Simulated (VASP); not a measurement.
Runs of VASP 6.6.1 on Si. The structure is that of space group Ibca (No. 73), or close to it. The cells are those of the table. 

```csv
cell,gap on the mesh (eV),pressure (GPa),largest force (eV/Å)
"a = 5.717 Å, angles 110.6, 110.6, 107.3°, 8 atoms",none,2.7,0.29
"a = 5.826 Å, angles 107.4, 107.4, 113.7°, 8 atoms",none,-2.2,0.41
"a = 5.826 Å, angles 111.7, 111.7, 105.1°, 8 atoms",none,-2.2,0.39
"a = 5.919 Å, angles 108.4, 108.4, 111.6°, 8 atoms",none,(a),0.33
"a = 5.936 Å, angles 112.9, 112.9, 102.8°, 8 atoms",none,-5.6,0.49
```

Alike in all rows: task single point; level PBE; potentials or basis VASP PAW PBE potentials, release 64 (Si); no spin polarisation; k mesh 10 × 10 × 10; cutoff (eV) 520; smearing gaussian 0.15 eV.

Question: Estimate the missing entries.

Answer: (a) -6.2.

Caveats: semilocal functionals underestimate gaps, and a narrow one can read as zero; the stress differs along the axes, from -2 to 5 GPa (at least some runs); the stress differs along the axes, from -6 to 5 GPa (at least some runs); the stress differs along the axes, from -10 to 2 GPa (at least some runs); the stress differs along the axes, from -8 to -3 GPa (at least some runs); the stress differs along the axes, from -16 to -0 GPa (at least some runs).

A gap of «none» marks levels without a gap at the run's occupations.

Cost: 5 timed runs behind this (PBE single point; inputs of 8 atoms) took 4.7 to 9 min of wall time each (median 5.2 min), on one MPI rank of Intel Xeon 6975P-C (Granite Rapids). Launch command: `mpirun -np 1 vasp_std > vasp.out`. The hosts were shared with other jobs, which can slow a run.
